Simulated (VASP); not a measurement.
# Mg7Cr16O32 (a cell with a defect) in VASP: single point with PBE+U

Aim: the single point of Mg7Cr16O32 (a cell with a defect) with PBE+U.

Program: VASP 6.6.1. These are calculated values, not measurements. Logs are shortened: lines on timing, memory, paths and dates and some standing lists are left out, and cuts for length are marked.

## Step 1: The cell of the first run

The cell holds a defect, 55 atoms: a = 8.511 Å, b = 8.511 Å, c = 8.511 Å, α = 90.00°, β = 90.00°, γ = 90.00°.

## Step 2: Single point, PBE+U, collinear spin, antiferromagnetic start

INCAR reads:

```
ALGO = Normal
EDIFF = 1E-6
ENCUT = 520
GGA = PE
GGA_COMPAT = False
ISIF = 2
ISMEAR = 0
ISPIN = 2
LASPH = True
LCHARG = False
LDAU = True
LDAUJ = 0 0 0
LDAUL = -1 2 -1
LDAUPRINT = 1
LDAUTYPE = 2
LDAUU = 0 3.7 0
LMAXMIX = 4
LORBIT = 11
LREAL = Auto
LWAVE = False
MAGMOM = 0 0 0 0 0 0 0 3 3 3 3 -3 -3 -3 -3 3 3 3 3 -3 -3 -3 -3 0 0 0 0 0 0 0 0 0 0 0 0 0 0 0 0 0 0 0 0 0 0 0 0 0 0 0 0 0 0 0 0
NBANDS = 236
NELECT = 400.0
NELM = 200
PREC = Accurate
SIGMA = 0.02
```

KPOINTS reads:

```
k-points
0
Gamma
  1 1 1
```

POSCAR reads:

```
Mg7Cr16O32
1.0
    8.5106352000      0.0000000000      0.0000000000
    0.0000000000      8.5106352000      0.0000000000
    0.0000000000      0.0000000000      8.5106352000
Mg Cr O
7 16 32
Direct
    0.4985530340      0.4985530340      0.0006572952
    0.4984780689      0.0005023127      0.4985616115
    0.0005023127      0.4984780689      0.4985616115
    0.2080801207      0.2080801207      0.2077528831
    0.7545802222      0.7545802222      0.2460638896
    0.7546819772      0.2461545996      0.7549195623
    0.2461545996      0.7546819772      0.7549195623
    0.6246863924      0.6246863924      0.6247324524
    0.1252266106      0.1252266106      0.6281350186
    0.1251610456      0.6282023462      0.1253670231
    0.6282023462      0.1251610456      0.1253671406
    0.6224576516      0.3753906641      0.3754543492
    0.1247803454      0.8720344399      0.3755912367
    0.1252769006      0.3753735091      0.8718561924
    0.6273519984      0.8741231207      0.8740516807
    0.3755098092      0.3755098092      0.6224948991
    0.8742372132      0.8742372132      0.6271803308
    0.8719635874      0.3756029867      0.1251119305
    0.3756029867      0.8719635874      0.1251119305
    0.3753906641      0.6224576516      0.3754543492
    0.8720344399      0.1247803454      0.3755912367
    0.8741231207      0.6273519984      0.8740516807
    0.3753735091      0.1252769006      0.8718561924
    0.8546668761      0.8546668761      0.8555319114
    0.3655144330      0.3655144330      0.8625009565
    0.3649533703      0.8620397688      0.3659335557
    0.8620397688      0.3649533703      0.3659335557
    0.3857333704      0.6147316713      0.6155081115
    0.8868803353      0.1127801836      0.6163696219
    0.8867817528      0.6157016341      0.1134548688
    0.3876179536      0.1090506147      0.1095873549
    0.6338015757      0.6338015757      0.8631990242
    0.1464983483      0.1464982308      0.8588252026
    0.1372935125      0.6340860433      0.3657809231
    0.6340860433      0.1372935125      0.3657809231
    0.6147316713      0.3857333704      0.6155081115
    0.1127801836      0.8868803353      0.6163696219
    0.1090506147      0.3876179536      0.1095873549
    0.6157016341      0.8867817528      0.1134548688
    0.8625789765      0.6342682859      0.6332983230
    0.3647767678      0.1374041975      0.6331207805
    0.3650701654      0.6336989982      0.1367357398
    0.8577360947      0.1467535584      0.1457498731
    0.3877575436      0.3877575436      0.3867772408
    0.8861752176      0.8861752176      0.3862853856
    0.8864474652      0.3870283384      0.8855935924
    0.3870283384      0.8864474652      0.8855935924
    0.6342684034      0.8625789765      0.6332983230
    0.1374041975      0.3647767678      0.6331207805
    0.1467535584      0.8577360947      0.1457498731
    0.6336989982      0.3650701654      0.1367357398
    0.6148314288      0.6148314288      0.3850329527
    0.1089804672      0.1089804672      0.3868495033
    0.1127559785      0.6155290266      0.8861105925
    0.6155290266      0.1127559785      0.8861105925
```

Potentials or basis: VASP PAW PBE potentials, release 64 (Mg, Cr_pv, O).

On the command line:

```console
cat potpaw_PBE.64/Mg/POTCAR potpaw_PBE.64/Cr_pv/POTCAR potpaw_PBE.64/O/POTCAR > POTCAR
mpirun -np 1 vasp_gam > vasp.out
```

OUTCAR:

```text
EDIFF = 1E-6
   ENCUT = 520
   GGA = PE
   ISIF = 2
   ISMEAR = 0
   ISPIN = 2
   LASPH = True
   LORBIT = 11
   LREAL = Auto
   NELECT = 400.0
   NELM = 200
   PREC = Accurate

 ion  position               nearest neighbor table
   1  0.499  0.499  0.001-  25 1.99  42 1.99  51 1.99  32 2.00
   2  0.498  0.001  0.499-  26 1.99  41 1.99  35 1.99  48 2.01
   3  0.001  0.498  0.499-  27 1.99  49 1.99  34 1.99  40 2.01
   4  0.208  0.208  0.208-  31 1.93  38 1.93  53 1.94  44 2.65  14 3.27  23 3.27  19 3.27  18 3.27
                            21 3.27  13 3.27
   5  0.755  0.755  0.246-  45 1.98  39 1.98  30 1.98  52 2.06
   6  0.755  0.246  0.755-  46 1.98  55 1.98  29 1.99  36 2.06
   7  0.246  0.755  0.755-  47 1.98  54 1.98  37 1.99  28 2.06
   8  0.625  0.625  0.625-  40 2.03  48 2.03  32 2.03  28 2.04  36 2.04  52 2.04  16 3.00  12 3.00
                            20 3.00  15 3.00  22 3.00  17 3.00
   9  0.125  0.125  0.628-  33 1.98  29 2.03  37 2.03  41 2.04  49 2.04  53 2.06  14 2.97  23 2.97
                            16 3.01  17 3.02  21 3.04  13 3.04
  10  0.125  0.628  0.125-  50 1.97  30 2.03  54 2.04  42 2.04  34 2.05  38 2.06  13 2.97  19 2.97
                            20 3.01  22 3.02  18 3.04  14 3.05
  11  0.628  0.125  0.125-  43 1.97  39 2.03  55 2.04  51 2.04  35 2.05  31 2.06  21 2.97  18 2.97
                            12 3.01  15 3.02  19 3.04  23 3.05
  12  0.622  0.375  0.375-  44 2.00  35 2.03  51 2.04  52 2.04  27 2.04  36 2.05  16 2.97  20 2.97
                             8 3.00  18 3.01  21 3.01  11 3.01
  13  0.125  0.872  0.376-  50 1.97  53 2.02  34 2.03  45 2.04  26 2.05  37 2.06  10 2.97  20 3.01
                            19 3.02  17 3.02  21 3.04   9 3.04   4 3.27
  14  0.125  0.375  0.872-  33 1.96  38 2.03  49 2.04  46 2.04  25 2.05  54 2.05   9 2.97  16 3.01
                            23 3.01  22 3.03  10 3.05  18 3.05   4 3.27
[... 36 lines left out ...]
  42  0.365  0.634  0.137-   1 1.99  19 2.03  20 2.04  10 2.04
  43  0.858  0.147  0.146-  18 1.96  21 1.97  11 1.97
  44  0.388  0.388  0.387-  12 2.00  20 2.00  16 2.01   4 2.65
  45  0.886  0.886  0.386-   5 1.98  13 2.04  21 2.04  17 2.06
  46  0.886  0.387  0.886-   6 1.98  14 2.04  18 2.04  22 2.05
  47  0.387  0.886  0.886-   7 1.98  23 2.04  19 2.04  15 2.05
  48  0.634  0.863  0.633-   2 2.01   8 2.03  17 2.05  15 2.05
  49  0.137  0.365  0.633-   3 1.99  16 2.03  14 2.04   9 2.04
  50  0.147  0.858  0.146-  19 1.96  13 1.97  10 1.97
  51  0.634  0.365  0.137-   1 1.99  18 2.03  12 2.04  11 2.04
  52  0.615  0.615  0.385-  12 2.04  20 2.04   8 2.04   5 2.06
  53  0.109  0.109  0.387-   4 1.94  13 2.02  21 2.02   9 2.06
  54  0.113  0.616  0.886-   7 1.98  22 2.04  10 2.04  14 2.05
  55  0.616  0.113  0.886-   6 1.98  15 2.04  11 2.04  23 2.05

  LATTYP: Found a simple cubic cell.
 ALAT       =     8.5106352000

  Lattice vectors:

 A1 = (   8.5106352000,   0.0000000000,   0.0000000000)
 A2 = (   0.0000000000,   8.5106352000,   0.0000000000)
 A3 = (   0.0000000000,   0.0000000000,   8.5106352000)

Analysis of symmetry for initial positions (statically):
=====================================================================
 Subroutine PRICEL returns:
 Original cell was already a primitive cell.

 Routine SETGRP: Setting up the symmetry group for a
 simple cubic supercell.

 Subroutine GETGRP returns: Found  2 space group operations
 (whereof  2 operations were pure point group operations)
 out of a pool of 48 trial point group operations.

The static configuration has the point symmetry C_1h.

Analysis of symmetry for dynamics (positions and initial velocities):
=====================================================================
 Subroutine PRICEL returns:
 Original cell was already a primitive cell.

[... 231 lines left out ...]
   J (eV)           for each species LDAUJ =   0.0  0.0  0.0
   GGA     = PE    functional components
   LHFCALC =     F    Hartree Fock is set to
   AEXX    =    0.0000 exact exchange contribution
   IVDW    =     0    specifies the selected vdW correction
   LEPSILON=     F    determine dielectric tensor
   LRPA    =     F    only Hartree local field effects (RPA)
 spin polarized calculation
 Gauss-broadening in eV      SIGMA  =   0.02
  energy-cutoff  :      520.00
  volume of cell :      616.43
 maximum number of plane-waves:      8332
 NGX is ok and might be reduce to    64
   NGX = 31   NGY = 31   NGZ = 31

 number of electron     400.0000082 magnetization      -0.0000105

atom =   8  type =  2  l = 2

 onsite density matrix

spin component  1
[... 512 lines left out ...]
  o =  0.0421  v = -0.0617  0.9476  0.0310  0.3094 -0.0386  0.0000  0.0000  0.0000  0.0000  0.0000      0.0000  0.0000  0.0000  0.0000  0.0000  0.0000  0.0000  0.0000  0.0000  0.0000
  o =  0.0471  v =  0.5825 -0.2161 -0.0487  0.7820 -0.0081  0.0000  0.0000  0.0000  0.0000  0.0000      0.0000  0.0000  0.0000  0.0000  0.0000  0.0000  0.0000  0.0000  0.0000  0.0000
  o =  0.0536  v =  0.8053  0.2327 -0.0503 -0.5379  0.0735  0.0000  0.0000  0.0000  0.0000  0.0000      0.0000  0.0000  0.0000  0.0000  0.0000  0.0000  0.0000  0.0000  0.0000  0.0000
  o =  0.1991  v =  0.0368 -0.0169  0.8858  0.0279  0.4614  0.0000  0.0000  0.0000  0.0000  0.0000      0.0000  0.0000  0.0000  0.0000  0.0000  0.0000  0.0000  0.0000  0.0000  0.0000
  o =  0.2270  v = -0.0836  0.0289 -0.4577  0.0509  0.8832  0.0000  0.0000  0.0000  0.0000  0.0000      0.0000  0.0000  0.0000  0.0000  0.0000  0.0000  0.0000  0.0000  0.0000  0.0000
  o =  0.2804  v =  0.0000  0.0000  0.0000  0.0000  0.0000 -0.0032  0.0046 -0.7440 -0.0341 -0.6673      0.0000  0.0000  0.0000  0.0000  0.0000  0.0000  0.0000  0.0000  0.0000  0.0000
  o =  0.3162  v =  0.0000  0.0000  0.0000  0.0000  0.0000  0.0598 -0.0393  0.6662 -0.0387 -0.7413      0.0000  0.0000  0.0000  0.0000  0.0000  0.0000  0.0000  0.0000  0.0000  0.0000
  o =  0.9485  v =  0.0000  0.0000  0.0000  0.0000  0.0000  0.0497 -0.9164 -0.0296 -0.3932  0.0465      0.0000  0.0000  0.0000  0.0000  0.0000  0.0000  0.0000  0.0000  0.0000  0.0000
  o =  0.9493  v =  0.0000  0.0000  0.0000  0.0000  0.0000 -0.7006  0.2475  0.0367 -0.6682 -0.0018      0.0000  0.0000  0.0000  0.0000  0.0000  0.0000  0.0000  0.0000  0.0000  0.0000
  o =  0.9546  v =  0.0000  0.0000  0.0000  0.0000  0.0000  0.7093  0.3120 -0.0212 -0.6294  0.0545      0.0000  0.0000  0.0000  0.0000  0.0000  0.0000  0.0000  0.0000  0.0000  0.0000

 number of electron     400.0000082 magnetization       0.0000026

 Free energy of the ion-electron system (eV)
  ---------------------------------------------------
  ext. energy  EPLUGINS =         0.00000000
  ---------------------------------------------------
  free energy    TOTEN  =      -397.87379790 eV

  energy without entropy =     -397.87379790  energy(sigma->0) =     -397.87379790

 E-fermi :   4.2208     XC(G=0): -10.8161

 val. band max:        4.0008472064   @ k =   0.0000   0.0000   0.0000
 cond. band min:       6.7080124611   @ k =   0.0000   0.0000   0.0000
 fundamental gap:      2.7071652547
 Fermi energy:         4.2207651878

 spin component 1

 k-point     1 :       0.0000    0.0000    0.0000
  band No.  band energies     occupation
      1     -39.9312      1.00000
      2     -39.8545      1.00000
      3     -39.8544      1.00000
      4     -39.8251      1.00000
      5     -39.7740      1.00000
      6     -39.7411      1.00000
[... 204 lines left out ...]
    211       7.7553      0.00000
    212       7.8042      0.00000
 Fermi energy:         4.2207651878

 spin component 2

 k-point     1 :       0.0000    0.0000    0.0000
  band No.  band energies     occupation
      1     -39.8500      1.00000
      2     -39.8180      1.00000
      3     -39.7739      1.00000
      4     -39.7551      1.00000
      5     -39.7411      1.00000
      6     -39.7187      1.00000
[... 204 lines left out ...]
    211       7.8156      0.00000
    212       7.8400      0.00000
 [bands above 212 left out]

------------------------ aborting loop because EDIFF is reached ----------------------------------------

  FORCE on cell =-STRESS in cart. coord.  units (eV):
  Direction    XX          YY          ZZ          XY          YZ          ZX
  --------------------------------------------------------------------------------------
  -------------------------------------------------------------------------------------
  Total       17.1838816     17.1838816     13.0545451     -0.4068120     -0.4541468     -0.4542262
  in kB       44.6627980     44.6627980     33.9301985     -1.0573491     -1.1803774     -1.1805838
  external PRESSURE =      41.0852649 kB  Pullay stress =       0.0000000 kB

 VOLUME and BASIS-vectors are now :
 -----------------------------------------------------------------------------
  energy-cutoff  :      520.00
  volume of cell :      616.43
      direct lattice vectors                 reciprocal lattice vectors
     8.510635200  0.000000000  0.000000000     0.117500043  0.000000000  0.000000000
     0.000000000  8.510635200  0.000000000     0.000000000  0.117500043  0.000000000
     0.000000000  0.000000000  8.510635200     0.000000000  0.000000000  0.117500043

 POSITION                                       TOTAL-FORCE (eV/Angst)
 -----------------------------------------------------------------------------------
      4.24300      4.24300      0.00559         0.005244      0.005244     -0.015559
      4.24236      0.00428      4.24308         0.005421     -0.013968      0.003938
      0.00428      4.24236      4.24308        -0.013968      0.005421      0.003938
      1.77089      1.77089      1.76811         0.287294      0.287294      0.279945
      6.42196      6.42196      2.09416        -0.006582     -0.006582     -0.003764
      6.42282      2.09493      6.42485        -0.004175     -0.003711     -0.007405
[... 47 lines left out ...]
      0.95962      5.23854      7.54136         0.131364      0.068162     -0.125519
      5.23854      0.95962      7.54136         0.068162      0.131364     -0.125519
 -----------------------------------------------------------------------------------
    total drift:                                0.028137      0.030409      0.022686

  FREE ENERGIE OF THE ION-ELECTRON SYSTEM (eV)
  ---------------------------------------------------
  free  energy   TOTEN  =      -397.8737979030 eV

  energy  without entropy=     -397.8737979030  energy(sigma->0) =     -397.87379790

 total charge

# of ion       s       p       d       tot
------------------------------------------
    1        0.158   0.172   0.071   0.401
    2        0.157   0.171   0.071   0.399
    3        0.157   0.171   0.071   0.399
    4        0.154   0.166   0.069   0.389
    5        0.155   0.168   0.069   0.392
    6        0.155   0.168   0.069   0.391
[... 47 lines left out ...]
   54        1.549   3.525   0.000   5.074
   55        1.549   3.525   0.000   5.074
--------------------------------------------------
tot         55.411 215.064  64.170 334.645

 magnetization (x)

# of ion       s       p       d       tot
------------------------------------------
    1        0.000   0.000   0.000   0.000
    2       -0.000  -0.000  -0.000  -0.000
    3       -0.000  -0.000  -0.000  -0.000
    4       -0.001  -0.001  -0.000  -0.001
    5       -0.000  -0.000  -0.000  -0.000
    6        0.000   0.000   0.000   0.000
[... 47 lines left out ...]
   54        0.001   0.003   0.000   0.004
   55        0.001   0.003   0.000   0.004
--------------------------------------------------
tot         -0.003  -0.001   0.003  -0.000
```

It took 21 min on 1 thread of Intel Xeon 8259CL, shared host; peak memory 0.81 GiB.

Results:

```
Free energy                                           : -397.8738 eV
Largest force                                         : 0.493 eV/Å
Net moment                                            : 0.00 μB per cell
Site moments                                          : Mg +0.00, -0.00 (each value once); Cr +2.93, +2.92, -2.93, -2.92, +2.91 (each value once); O +0.01, +0.00, -0.01, -0.00 (each value once) μB
Valence electrons inside the program's atomic spheres : Mg 0.40, 0.39 (each value once); Cr 10.59, 10.60, 10.62, 10.61 (each value once); O 5.05, 5.07, 5.06, 5.09, 5.04, 5.03 (each value once)
```

Forces on the atoms (eV/Å):
```
Mg   0.005  0.005 -0.016
Mg   0.005 -0.014  0.004
Mg  -0.014  0.005  0.004
Mg   0.287  0.287  0.280
Mg  -0.007 -0.007 -0.004
Mg  -0.004 -0.004 -0.007
Mg  -0.004 -0.004 -0.007
Cr  -0.007 -0.007 -0.007
Cr  -0.012 -0.012 -0.061
Cr  -0.013 -0.071 -0.015
Cr  -0.071 -0.013 -0.015
Cr   0.036 -0.012 -0.013
Cr  -0.011  0.004  0.043
Cr  -0.020  0.055  0.006
Cr  -0.089  0.012  0.015
Cr  -0.012 -0.012  0.028
Cr   0.011  0.011 -0.076
Cr   0.006  0.055 -0.019
Cr   0.055  0.006 -0.019
Cr  -0.012  0.036 -0.013
Cr   0.004 -0.011  0.043
Cr   0.012 -0.089  0.015
Cr   0.055 -0.020  0.006
O    0.151  0.151  0.136
O    0.131  0.131  0.099
O    0.134  0.106  0.125
O    0.106  0.134  0.125
O   -0.126  0.119  0.108
O   -0.138  0.132  0.064
O   -0.137  0.071  0.121
O   -0.070  0.129  0.120
O   -0.133 -0.133  0.117
O   -0.149 -0.149  0.095
O   -0.136 -0.144  0.127
O   -0.144 -0.136  0.127
O    0.119 -0.126  0.108
O    0.132 -0.138  0.064
O    0.129 -0.070  0.120
O    0.071 -0.137  0.121
O    0.123 -0.137 -0.127
O    0.136 -0.135 -0.132
O    0.134 -0.141 -0.125
O    0.113 -0.150 -0.132
O   -0.173 -0.173 -0.157
O   -0.134 -0.134 -0.074
O   -0.137 -0.082 -0.128
O   -0.082 -0.137 -0.128
O   -0.137  0.123 -0.127
O   -0.135  0.136 -0.132
O   -0.150  0.113 -0.132
O   -0.141  0.134 -0.125
O    0.114  0.114 -0.117
O    0.126  0.126 -0.063
O    0.131  0.068 -0.126
O    0.068  0.131 -0.126
```

Eigenvalues of the final occupation matrices:
```
     site  spin  trace               eigenvalues
 site 8 d     1   3.44  0.29 0.30 0.95 0.95 0.95
 site 8 d     2   0.56  0.05 0.05 0.05 0.21 0.21
 site 9 d     1   3.44  0.28 0.31 0.95 0.95 0.95
 site 9 d     2   0.56  0.04 0.04 0.05 0.20 0.22
site 10 d     1   3.44  0.28 0.31 0.95 0.95 0.96
site 10 d     2   0.56  0.04 0.05 0.05 0.20 0.22
site 11 d     1   3.44  0.28 0.31 0.95 0.95 0.96
site 11 d     2   0.56  0.04 0.05 0.05 0.20 0.22
site 12 d     1   0.56  0.04 0.05 0.05 0.20 0.22
site 12 d     2   3.44  0.29 0.30 0.95 0.95 0.95
site 13 d     1   0.57  0.04 0.05 0.05 0.20 0.22
site 13 d     2   3.45  0.28 0.32 0.95 0.95 0.95
```

Caveat: the k points lie up to 0.74 Å⁻¹ apart; the cell carries a net charge on a neutralising background, which shifts energy and pressure; the cell is charged against a uniform background, so pressure and absolute levels hang on convention. The state reached can hang on the start; a lower one may exist.
